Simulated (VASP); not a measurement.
# TaO3 in VASP: further runs

TaO3 is run at these levels: PBE+D3(BJ); tasks: single point.

Program: VASP 6.6.1. These are calculated values, not measurements. Logs are shortened: lines on timing, memory, paths and dates and some standing lists are left out, and cuts for length are marked.

## Step 1: The cell of the first run

The cell holds a slab with vacuum, 4 atoms: a = 3.028 Å, b = 3.028 Å, c = 19.253 Å, α = 90.00°, β = 90.00°, γ = 120.00°.

## Step 2: Single point, PBE+D3(BJ), collinear spin

Input file INCAR:

```
ALGO = Normal
DIPOL = 0.5 0.5 0.290
EDIFF = 1E-6
ENCUT = 520
GGA = PE
GGA_COMPAT = False
IDIPOL = 3
ISIF = 2
ISMEAR = 0
ISPIN = 2
IVDW = 12
LASPH = True
LCHARG = False
LDIPOL = True
LMAXMIX = 4
LORBIT = 11
LREAL = False
LWAVE = False
MAGMOM = 0 0 0 2
NBANDS = 26
NELM = 200
NELMDL = -8
PREC = Accurate
SIGMA = 0.1
```

Input file KPOINTS:

```
k-points
0
Gamma
  9 9 1
```

Input file POSCAR:

```
TaO3
1.0
    3.0283507987      0.0000000000      0.0000000000
   -1.5141753994      2.6226287233      0.0000000000
    0.0000000000      0.0000000000     19.2525760668
Ta O
1 3
Direct
    0.0000000000      0.0000000000      0.2662650450
    0.3333333333      0.6666666667      0.3247656856
    0.6666666667      0.3333333333      0.2077644044
    0.8888888889      0.1111111111      0.3632021005
```

Potentials or basis: VASP PAW PBE potentials, release 64 (Ta_pv, O).

Run with:

```console
cat potpaw_PBE.64/Ta_pv/POTCAR potpaw_PBE.64/O/POTCAR > POTCAR
mpirun -np 1 vasp_std > vasp.out
```

OUTCAR:

```text
EDIFF = 1E-6
   ENCUT = 520
   GGA = PE
   ISIF = 2
   ISMEAR = 0
   ISPIN = 2
   IVDW = 12
   LASPH = True
   LORBIT = 11
   LREAL = False
   NELM = 200
   NELMDL = -8
   PREC = Accurate
 IVDW          = 12

 ion  position               nearest neighbor table
   1  0.000  0.000  0.266-   4 1.96   3 2.08   2 2.08   3 2.08   2 2.08   3 2.08   2 2.08
   2  0.333  0.667  0.325-   4 1.71   4 1.71   1 2.08   1 2.08   1 2.08
   3  0.667  0.333  0.208-   1 2.08   1 2.08   1 2.08
   4  0.889  0.111  0.363-   2 1.71   2 1.71   1 1.96

  LATTYP: Found a hexagonal cell.
 ALAT       =     3.0283507987
 C/A-ratio  =     6.3574458002

  Lattice vectors:

 A1 = (   3.0283507987,   0.0000000000,   0.0000000000)
 A2 = (  -1.5141753994,   2.6226287233,   0.0000000000)
 A3 = (   0.0000000000,   0.0000000000,  19.2525760668)

Analysis of symmetry for initial positions (statically):
=====================================================================
 Subroutine PRICEL returns:
 Original cell was already a primitive cell.

 Routine SETGRP: Setting up the symmetry group for a
 hexagonal supercell.

 Subroutine GETGRP returns: Found  2 space group operations
 (whereof  2 operations were pure point group operations)
 out of a pool of 24 trial point group operations.

The static configuration has the point symmetry C_1h.

Analysis of symmetry for dynamics (positions and initial velocities):
=====================================================================
 Subroutine PRICEL returns:
 Original cell was already a primitive cell.

 Routine SETGRP: Setting up the symmetry group for a
 hexagonal supercell.

 Subroutine GETGRP returns: Found  2 space group operations
 (whereof  2 operations were pure point group operations)
 out of a pool of 24 trial point group operations.

The dynamic configuration has the point symmetry C_1h.

Analysis of structural, dynamic, and magnetic symmetry:
=====================================================================
 Subroutine PRICEL returns:
 Original cell was already a primitive cell.

 Routine SETGRP: Setting up the symmetry group for a
 hexagonal supercell.

[... 134 lines left out ...]
   AEXX    =    0.0000 exact exchange contribution
   IVDW    =    12    specifies the selected vdW correction
   LEPSILON=     F    determine dielectric tensor
   LRPA    =     F    only Hartree local field effects (RPA)
 spin polarized calculation
 Gauss-broadening in eV      SIGMA  =   0.10
  energy-cutoff  :      520.00
  volume of cell :      152.91
 maximum number of plane-waves:      4199
   NGX = 11   NGY = 11   NGZ = 71

 dipolmoment           0.000000      0.000000     -0.134644 electrons x Angstroem

 number of electron      29.0000010 magnetization       0.3933757

 dipolmoment           0.000000      0.000000      0.067507 electrons x Angstroem

 Free energy of the ion-electron system (eV)
  ---------------------------------------------------
  ext. energy  EPLUGINS =         0.00000000
  ---------------------------------------------------
  free energy    TOTEN  =       -30.29960252 eV

  energy without entropy =      -30.28924395  energy(sigma->0) =      -30.29442323

 E-fermi :  -3.0314     XC(G=0):  -3.6262

 val. band max:       -3.0382382141   @ k =   0.3333   0.0000   0.0000
 cond. band min:      -3.0251018046   @ k =   0.2222  -0.0000   0.0000
 fundamental gap:      0.0131364095
 Fermi energy:        -3.0313921398

 spin component 1

 k-point     1 :       0.0000    0.0000    0.0000
  band No.  band energies     occupation
      1     -39.3784      1.00000
      2     -38.9011      1.00000
      3     -38.8910      1.00000
      4     -26.1995      1.00000
      5     -22.9559      1.00000
      6     -19.5944      1.00000
[... 685 lines left out ...]
     25       8.4928      0.00000
     26       9.1393      0.00000

 [... further k-points ...]

 spin component 2

 k-point     1 :       0.0000    0.0000    0.0000
  band No.  band energies     occupation
      1     -39.3316      1.00000
      2     -38.8081      1.00000
      3     -38.8058      1.00000
      4     -26.0676      1.00000
      5     -22.9005      1.00000
      6     -19.3725      1.00000
[... 685 lines left out ...]
     25       8.5390      0.00000
     26       9.1933      0.00000

 [... further k-points ...]

------------------------ aborting loop because EDIFF is reached ----------------------------------------

 vacuum level on the upper side and lower side of the slab       (xc-potential included)         0.681        -1.000

 Edisp (eV)   -0.55613

 E8    (eV) :    -0.2370

  FORCE on cell =-STRESS in cart. coord.  units (eV):
  Direction    XX          YY          ZZ          XY          YZ          ZX
  --------------------------------------------------------------------------------------
  -------------------------------------------------------------------------------------
  Total       8.38394    16.21409    -0.67681     6.78111    -0.24841     0.43026
  in kB      87.84699   169.89140    -7.09160    71.05254    -2.60286     4.50829
  external pressure =       83.55 kB  Pullay stress =        0.00 kB

 VOLUME and BASIS-vectors are now :
 -----------------------------------------------------------------------------
  energy-cutoff  :      520.00
  volume of cell :      152.91
      direct lattice vectors                 reciprocal lattice vectors
     3.028350799  0.000000000  0.000000000     0.330212735  0.190648411  0.000000000
    -1.514175399  2.622628723  0.000000000     0.000000000  0.381296823  0.000000000
     0.000000000  0.000000000 19.252576067     0.000000000  0.000000000  0.051941101

 POSITION                                       TOTAL-FORCE (eV/Angst)
 -----------------------------------------------------------------------------------
      0.00000      0.00000      5.12629         0.957335     -0.552718      0.859401
     -0.00000      1.74842      6.25258        -0.875348      0.505383     -2.197768
      1.51418      0.87421      4.00000        -0.524525      0.302834      0.205561
      2.52363      0.29140      6.99258         0.442538     -0.255499      1.132806
 -----------------------------------------------------------------------------------
    total drift:                               -0.000253      0.000146     -0.000953

  FREE ENERGIE OF THE ION-ELECTRON SYSTEM (eV)
  ---------------------------------------------------
  free  energy   TOTEN  =       -30.8557354278 eV

  energy  without entropy=      -30.8453768540  energy(sigma->0) =      -30.85055614

 vacuum level on the upper side and lower side of the slab         3.766         2.083

 total charge

# of ion       s       p       d       tot
------------------------------------------
    1        0.317   6.298   2.393   9.008
    2        1.624   3.375   0.000   4.999
    3        1.572   3.470   0.000   5.042
    4        1.650   3.207   0.000   4.858
--------------------------------------------------
tot          5.164  16.351   2.393  23.907

 magnetization (x)

# of ion       s       p       d       tot
------------------------------------------
    1        0.001   0.003   0.110   0.114
    2        0.010   0.021   0.000   0.031
    3        0.000   0.020   0.000   0.020
    4        0.003   0.155   0.000   0.158
--------------------------------------------------
tot          0.014   0.199   0.110   0.323
```

Wall time 9 min (1 thread of Oxide Virtual Turin-like, shared host); peak memory 0.39 GiB.

Results:

```yaml
Free_energy: -30.8557 eV
Largest_force: 2.419 eV/Å
Net_moment: 0.39 μB per cell
Site_moments: Ta +0.11; O +0.03, +0.02, +0.16 μB
Valence_electrons_inside_the_program's_atomic_spheres: Ta 9.01; O 5.00, 5.04, 4.86
Dispersion_energy_per_atom: -0.139 eV
```

Forces in eV/Å, atoms in the order of the input:
```
Ta   0.957 -0.553  0.859
O   -0.875  0.505 -2.198
O   -0.525  0.303  0.206
O    0.443 -0.255  1.133
```

Levels at points of the mesh, in eV from the Fermi level:
Spin up:
```csv
k point,band 11,band 12,band 13,band 14,band 15,band 16,band 17,band 18,band 19,band 20
"(0.00, 0.00, 0.00)",-4.73,-4.27,-4.00,-2.50,-0.74,0.95,1.70,2.93,4.19,5.37
```
Spin down:
| k point | band 12 | band 13 | band 14 | band 15 | band 16 | band 17 |
| --- | --- | --- | --- | --- | --- | --- |
| (0.00, 0.00, 0.00) | -4.21 | -3.89 | -2.34 | -0.45 | 1.07 | 2.05 |

Caveat: a moment this small can come from the mesh or the smearing; spin-orbit coupling is left out, which moves the levels of the heavy elements.

## Step 3: Single point, PBE+D3(BJ), collinear spin

Changes to INCAR since step 2:

```diff
@@ -1,3 +1,3 @@
 ALGO = Normal
-DIPOL = 0.5 0.5 0.290
+DIPOL = 0.5 0.5 0.300
 EDIFF = 1E-6
@@ -12,4 +12,5 @@
 LASPH = True
-LCHARG = False
+LCHARG = True
 LDIPOL = True
+LELF = True
 LMAXMIX = 4
@@ -17,2 +18,4 @@
 LREAL = False
+LVACPOTAV = True
+LVHAR = True
 LWAVE = False
```

KPOINTS is that of step 2.

Changes to POSCAR since step 2:

```diff
@@ -11,2 +11,2 @@
     0.6666666667      0.3333333333      0.2077644044
-    0.8888888889      0.1111111111      0.3632021005
+    1.1111111111     -0.1111111111      0.4011191043
```

Potentials or basis: VASP PAW PBE potentials, release 64 (Ta_pv, O).

Run with:

```console
cat potpaw_PBE.64/Ta_pv/POTCAR potpaw_PBE.64/O/POTCAR > POTCAR
mpirun -np 1 vasp_std > vasp.out
```

Run time: 9.6 min. Hardware: 1 thread of Oxide Virtual Turin-like, shared host; peak memory 0.4 GiB.

The run converged. Its results:

```yaml
Free_energy: -31.1639 eV
Largest_force: 2.920 eV/Å
Net_moment: 1.19 μB per cell
Site_moments: Ta -0.25; O +0.05, -0.01, +1.21 μB
Valence_electrons_inside_the_program's_atomic_spheres: Ta 8.82; O 4.99, 5.04, 4.63
Dispersion_energy_per_atom: -0.137 eV
```

Forces in eV/Å, atoms in the order of the input:
```
Ta  -0.356  0.206  2.301
O    0.677 -0.391 -2.813
O    0.402 -0.232  0.162
O   -0.723  0.417  0.349
```

Levels at points of the mesh, in eV from the Fermi level:
Spin up:
| k point | band 12 | band 13 | band 14 | band 15 | band 16 | band 17 | band 18 | band 19 |
| --- | --- | --- | --- | --- | --- | --- | --- | --- |
| (0.00, 0.00, 0.00) | -4.18 | -1.98 | -1.70 | -1.35 | 0.26 | 0.44 | 1.93 | 3.41 |
Spin down:
| k point | band 10 | band 11 | band 12 | band 13 | band 14 | band 15 | band 16 | band 17 | band 18 | band 19 |
| --- | --- | --- | --- | --- | --- | --- | --- | --- | --- | --- |
| (0.00, 0.00, 0.00) | -4.66 | -4.22 | -4.13 | -0.69 | -0.11 | -0.07 | 0.92 | 1.17 | 2.12 | 3.44 |

Caveat: spin-orbit coupling is left out, which moves the levels of the heavy elements.

## Step 4: Single point, PBE+D3(BJ), collinear spin

Input file INCAR:

```
  ALGO = Normal
  DIPOL = 0.5 0.5 0.312
  EDIFF = 1E-6
  ENCUT = 520
  GGA = PE
  GGA_COMPAT = F
  IDIPOL = 3
  ISIF = 2
  ISMEAR = 0
  ISPIN = 2
  IVDW = 12
  LASPH = T
  LCHARG = F
  LDIPOL = T
  LMAXMIX = 4
  LORBIT = 11
  LREAL = F
  LWAVE = F
  MAGMOM = 0 0 0 2
  NBANDS = 26
  NELM = 200
  NELMDL = -8
  PREC = Accurate
  SIGMA = 0.1
```

KPOINTS is that of step 3.

Changes to POSCAR since step 3:

```diff
@@ -11,2 +11,2 @@
     0.6666666667      0.3333333333      0.2077644044
-    1.1111111111     -0.1111111111      0.4011191043
+    1.1111111111     -0.1111111111      0.4478660953
```

Run with:

```console
cat potpaw_PBE.64/Ta_pv/POTCAR potpaw_PBE.64/O/POTCAR > POTCAR
mpirun -np 1 vasp_std > vasp.out
```

Wall time 12 min (1 thread of Oxide Virtual Turin-like, shared host); peak memory 0.39 GiB.

The run converged. Its results:

```yaml
Free_energy: -31.3521 eV
Largest_force: 0.607 eV/Å
Net_moment: 1.88 μB per cell
Site_moments: Ta -0.03; O +0.01, -0.00, +1.55 μB
Valence_electrons_inside_the_program's_atomic_spheres: Ta 8.82; O 5.01, 5.03, 4.55
Dispersion_energy_per_atom: -0.128 eV
```

Forces on the atoms (eV/Å):
```
Ta  -0.051  0.030  0.604
O    0.026 -0.015 -0.521
O    0.037 -0.021 -0.073
O   -0.011  0.007 -0.011
```

Levels at points of the mesh, in eV from the Fermi level:
Spin up:
| k point | band 12 | band 13 | band 14 | band 15 | band 16 | band 17 | band 18 | band 19 |
| --- | --- | --- | --- | --- | --- | --- | --- | --- |
| (0.00, 0.00, 0.00) | -3.94 | -3.19 | -2.11 | -1.87 | 0.21 | 0.22 | 1.73 | 3.14 |
Spin down:
```tsv
k point	band 10	band 11	band 12	band 13	band 14	band 15	band 16	band 17	band 18	band 19
(0.00, 0.00, 0.00)	-4.42	-3.94	-3.93	-0.19	0.17	0.18	1.10	1.11	1.75	3.19
```

Caveat: spin-orbit coupling is left out, which moves the levels of the heavy elements.

## Step 5: Single point, PBE+D3(BJ), collinear spin

Input file INCAR:

```
SYSTEM = TaO3
  PREC = Accurate
  ENCUT = 520
  EDIFF = 1E-6
  ISMEAR = 0
  SIGMA = 0.1
  LREAL = .FALSE.
  LASPH = .TRUE.
  NELM = 200
  ALGO = Normal
  ISIF = 2
  LWAVE = .FALSE.
  LCHARG = .TRUE.
  ISPIN = 2
  MAGMOM = 0 0 0 2
  LORBIT = 11
  LMAXMIX = 4
  LDIPOL = .TRUE.
  IDIPOL = 3
  DIPOL = 0.5 0.5 0.295
  GGA = PE
  IVDW = 12
  LELF = .TRUE.
  LVHAR = .TRUE.
  LVACPOTAV = .TRUE.
  NBANDS = 26
  GGA_COMPAT = .FALSE.
  NELMDL = -8
```

Input file KPOINTS:

```
regular mesh
0
G
  9 9 1
  0 0 0
```

Changes to POSCAR since step 4:

```diff
@@ -11,2 +11,2 @@
     0.6666666667      0.3333333333      0.2077644044
-    1.1111111111     -0.1111111111      0.4478660953
+    1.2222222222     -0.2222222222      0.3824203079
```

Run with:

```console
cat potpaw_PBE.64/Ta_pv/POTCAR potpaw_PBE.64/O/POTCAR > POTCAR
mpirun -np 1 vasp_std > vasp.out
```

Run time: 11 min. Hardware: 1 thread of Oxide Virtual Turin-like, shared host; peak memory 0.4 GiB.

Results (log left out):

```
Free energy                                           : -30.6782 eV
Largest force                                         : 7.030 eV/Å
Net moment                                            : 0.00 μB per cell
Valence electrons inside the program's atomic spheres : Ta 8.92; O 5.15, 5.02, 4.98
Dispersion energy per atom                            : -0.136 eV
```

Forces in eV/Å, atoms in the order of the input:
```
Ta  -1.126  0.650 -0.921
O    3.788 -2.187 -4.895
O    1.044 -0.603  0.239
O   -3.706  2.140  5.577
```

Levels at points of the mesh, in eV from the Fermi level:
Spin up:
```csv
k point,band 12,band 13,band 14,band 15,band 16,band 17
"(0.00, 0.00, 0.00)",-5.29,-2.27,-0.74,0.00,0.03,1.37
```
Spin down:
```
           k point  band 10  band 11  band 12  band 13  band 14  band 15  band 16  band 17  band 18  band 19
(0.00, 0.00, 0.00)    -6.04    -5.39    -5.29    -2.27    -0.74     0.00     0.03     1.37     3.00     4.32
```

Caveat: the standard files for N, O and F lose accuracy on very short bonds; spin-orbit coupling is left out, which moves the levels of the heavy elements.

## Step 6: Summary

```csv
cell,gap on the mesh (eV),moment (μB),largest force (eV/Å)
"as given, atomic positions A",none,0.39,2.42
"as given, atomic positions B",none,1.19,2.92
"as given, atomic positions C",none,1.88,0.61
"as given, atomic positions D",none,0.00,7.03
```

Alike in all rows: task single point; level PBE+D3(BJ); potentials or basis VASP PAW PBE potentials, release 64 (Ta_pv, O); spin collinear; k mesh 9 × 9 × 1; cutoff (eV) 520; smearing gaussian 0.1 eV.

Caveats: spin-orbit coupling is left out, which moves the levels of the heavy elements; a moment this small can come from the mesh or the smearing (at least some runs); the standard files for N, O and F lose accuracy on very short bonds (at least some runs).

Total energies depend on the potentials used, so only differences within one code and one set of settings carry meaning.

The gap in the log of VASP goes by the Fermi energy; the results here count the filled bands.